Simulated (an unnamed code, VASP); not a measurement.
## Si in VASP and in the unnamed code

File POSCAR:

```
Si
1.0
    2.5600190254      0.0000000000      0.0000000000
   -1.2800095127      2.2170415101      0.0000000000
    0.0000000000      0.0000000000      4.6897522617
Si
2
Direct
    0.3333333333      0.6666666667      0.2500000000
    0.6666666667      0.3333333333      0.7500000000
```

INCAR.step1

```
SYSTEM = Si
  PREC = Accurate
  ENCUT = 520
  ISMEAR = 0
  SIGMA = 0.15
  LREAL = .False.
  LASPH = .True.
  NELM = 100
  NBANDS = 11
  GGA = PE
  ALGO = Normal
  EDIFF = 1E-4
  LWAVE = .True.
  LCHARG = .False.
```

INCAR.step2

```
SYSTEM = Si
  PREC = Accurate
  ENCUT = 520
  EDIFF = 1E-7
  ISMEAR = 0
  SIGMA = 0.15
  LREAL = .False.
  LASPH = .True.
  NELM = 100
  ALGO = Normal
  ISIF = 2
  LWAVE = .False.
  LCHARG = .True.
  METAGGA = R2SCAN
  LMIXTAU = .True.
  LELF = .True.
  LVHAR = .True.
  NBANDS = 11
  ISTART = 1
```

The input KPOINTS:

```
regular mesh
0
Gamma
  24 24 14
  0 0 0
```

Input for the unnamed code:

```yaml
crystal:
  lattice:
    - [2.5600190254, 0.0, 0.0]
    - [-1.2800095127, 2.2170415101, 0.0]
    - [0.0, 0.0, 4.6897522617]
  atoms:
    - { symbol: Si, position: [0.3333333333, 0.6666666667, 0.25] }
    - { symbol: Si, position: [0.6666666667, 0.3333333333, 0.75] }
basis:
  ecutwfc: 500
kpoints:
  mp_grid: { grid: [24, 24, 14] }
hamiltonian:
  xc: r2scan
scf:
  occupations: { method: gaussian, width: 0.15 }
output:
  forces: true
  stress: true
  eigenvalues: true
  write_density: true
  write_potential: true
  elf: true
  volumetric_format: npy
```

Change from the starting cell: strain -0.030 along x and y, +0.030 along z, atoms carried along.

Alike in both runs: task single point; functional r2SCAN; k mesh 24 × 24 × 14; occupations gaussian, width 0.15 eV; no spin polarisation.

|  | VASP | unnamed code |
| --- | --- | --- |
| version | VASP 6.6.1 | unnamed code |
| potentials or method | VASP PAW PBE potentials, release 64 (Si) | scalar-relativistic, plane waves, PAW |
| plane-wave cutoff (eV) | 520 | 500 |
| valence electrons in the cell | 8 | 8 |

|  | VASP | unnamed code | unnamed code less VASP |
| --- | --- | --- | --- |
| gap on the k mesh at the Fermi level (eV) | none | none | - |
| pressure (GPa) | 3.9 | 3.9 | -0.05 |
| traceless stress, the component that is largest in VASP (GPa) | -3.64 | -3.71 | -0.068 |

VASP's potentials were made for PBE, not for r2SCAN. A gap of «none» marks a metal or a gap that the smearing closes. With one functional, cell and mesh, what is left measures potentials, basis and numerics.

Time and hardware:

- unnamed code: 2.8 s of wall time on 2 threads of an AMD EPYC 9R45 (Zen 5), started by `dft run input.yaml --threads 2 --pin off --max-ram 5120MiB --backend cpu --events-out ev --progress --plain --runs-dir out`.

Each run was timed once on a shared host, so it is rough. A time includes anything else that the run computed. The unnamed code was a development build. These times show the scale of the cost.
